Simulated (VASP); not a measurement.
Crystal: Ni.

```xyz
1
Lattice="0.0000 1.7331 1.7331 1.7331 0.0000 1.7331 1.7331 1.7331 0.0000" Properties=species:S:1:pos:R:3 pbc="T T T"
Ni    0.0000    0.0000    0.0000
```

Base run:

- Program: VASP 6.6.1
- Functional: r2SCAN
- Potentials or basis: VASP PAW PBE potentials, release 64 (Ni)
- Cutoff: 660 eV
- k mesh: 15 × 15 × 15
- Occupations: fermi-dirac, width 0.1 eV
- Spin: no spin polarisation

Its results: band gap on the k mesh zero (bands 5 and 6 overlap by 1.11 eV); pressure 0.5 GPa.

The run is repeated on the same cell with these changes: occupations from fermi-dirac, width 0.1 eV to methfessel-paxton, width 0.3 eV. What comes out?

Band gap on the k mesh zero (bands 5 and 6 overlap by 1.11 eV); pressure 0.0 GPa.

Caveats: the PAW data sets were made with another functional, which shifts forces and pressure a little; the run has no spin polarisation.

Time and hardware: of two timed runs behind this (r2SCAN single point), the shorter took 52 s of wall time and the longer 55 s, on one MPI rank of Intel Xeon (Emerald Rapids) or Intel Xeon 8481C. The hosts were shared, so the times are rough.
